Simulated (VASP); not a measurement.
TaF3: single point with PBE

The system is TaF3.

```
CELL_PARAMETERS angstrom
4.12365 0.00000 0.00000
0.00000 4.12365 0.00000
0.00000 0.00000 4.12365
ATOMIC_POSITIONS crystal
Ta 0.00000 0.00000 0.00000
F 0.50000 0.00000 0.00000
F 0.00000 0.50000 0.00000
F 0.00000 0.00000 0.50000
```

```yaml
Program: VASP 6.6.1
Task: single point
Functional: PBE
Potentials_or_basis: VASP PAW PBE potentials, release 64 (Ta_pv, F)
Cutoff: 600 eV
k_mesh: 5 × 5 × 5
Occupations: fermi-dirac, width 0.0573 eV
Spin: no spin polarisation
```

```
Pressure               : -0.1 GPa
Band gap on the k mesh : zero (bands 16 and 17 overlap by 1.97 eV)
```

Levels at points of the mesh, in eV from the Fermi level:
```
           k point  band 13  band 14  band 15  band 16  band 17  band 18  band 19  band 20
(0.00, 0.00, 0.00)    -8.01    -8.01    -8.01    -0.88    -0.88    -0.88    -0.07     1.83
```

Run time: 17 s on 1 thread of Intel(R) Xeon(R) Processor (Emerald Rapids), with other jobs on the host, peak memory 0.21 GiB.

Caveat: spin-orbit coupling is left out, which moves the levels of the heavy elements.
